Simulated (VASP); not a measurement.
Wanted: the native input for a VASP 6.6.1 run.

```yaml
Task: single point
Functional: PBE
Potentials_or_basis: VASP PAW PBE potentials, release 64 (Fe)
Cutoff: 600 eV
k_mesh: 20 × 20 × 20
Occupations: gaussian, width 0.1 eV
Spin: collinear spin, ferromagnetic start
Starting_moments: "[2.25] μB"
Dipole_correction: no
Further_INCAR_settings: ALGO = Normal; EDIFF = 1e-06; NBANDS = 14
```

The structure of Fe lies in POSCAR:

```
Fe
1.0
   -1.4154591958      1.4154591958      1.4154591958
    1.4154591958     -1.4154591958      1.4154591958
    1.4154591958      1.4154591958     -1.4154591958
Fe
1
Direct
    0.0000000000      0.0000000000      0.0000000000
```

These files were run (other wordings do the same):

INCAR

```
PREC = Accurate ; ENCUT = 600
EDIFF = 1E-6 ; ISMEAR = 0
SIGMA = 0.1 ; LREAL = False
LASPH = True ; NELM = 200
ALGO = Normal ; ISIF = 2
LWAVE = False ; LCHARG = True
ISPIN = 2 ; MAGMOM = 2.25
LORBIT = 11 ; LMAXMIX = 4
GGA = PE ; LELF = True
LVHAR = True ; NBANDS = 14
GGA_COMPAT = False
```

KPOINTS

```
regular mesh
0
Gamma
  20 20 20
```

Potentials or basis: VASP PAW PBE potentials, release 64 (Fe).

Run with:

```console
$ cat potpaw_PBE.64/Fe/POTCAR > POTCAR
$ mpirun -np 1 vasp_std > vasp.out
```

Results of the run:

The pressure is 0.2 GPa and the net moment is 2.19 μB per cell. The site moments are Fe +2.19 μB and the valence electrons inside the program's atomic spheres are Fe 7.27.

Run time: 2.2 min on 1 thread of Intel(R) Xeon(R) Processor (Emerald Rapids), on a shared host, peak memory 0.19 GiB.
